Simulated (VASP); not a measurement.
Write the native input for VASP 6.6.1 that does the following.

* Task: single point
* Functional: PBE
* Potentials or basis: VASP PAW PBE potentials, release 64 (Si, W_sv)
* Cutoff: 500 eV
* k mesh: 6 × 6 × 6
* Occupations: gaussian, width 0.2 eV
* Spin: no spin polarisation
* Dipole correction: no
* Further INCAR settings: ALGO = Normal; EDIFF = 1e-06; NBANDS = 23

The structure of SiW2 lies in POSCAR:

```
SiW2
1.0
    0.0000000000      2.9278986166      2.9278986166
    2.9278986166      0.0000000000      2.9278986166
    2.9278986166      2.9278986166      0.0000000000
Si W
1 2
Direct
    0.0000000000      0.0000000000      0.0000000000
    0.2500000000      0.2500000000      0.2500000000
    0.7500000000      0.7500000000      0.7500000000
```

The cell was generated, and may not be a known phase.

The input as run:

INCAR

```
PREC = Accurate
ENCUT = 500
EDIFF = 1E-6
ISMEAR = 0
SIGMA = 0.2
LREAL = False
LASPH = True
NELM = 120
ALGO = Normal
ISIF = 2
LWAVE = False
LCHARG = False
GGA = PE
NBANDS = 23
GGA_COMPAT = False
```

KPOINTS

```
regular mesh
0
Gamma
  6 6 6
```

Potentials or basis: VASP PAW PBE potentials, release 64 (Si, W_sv).

Command:

```console
$ cat potpaw_PBE.64/Si/POTCAR potpaw_PBE.64/W_sv/POTCAR > POTCAR
$ mpirun -np 1 vasp_std > vasp.out
```

It gave:

```
Pressure               : 0.3 GPa
Band gap on the k mesh : zero (bands 16 and 17 overlap by 2.65 eV)
```

Caveat: spin-orbit coupling is left out, which moves the levels of the heavy elements.

Run time: 12 s on 1 thread of Intel(R) Xeon(R) Processor (Emerald Rapids), on a shared host, peak memory 0.17 GiB.
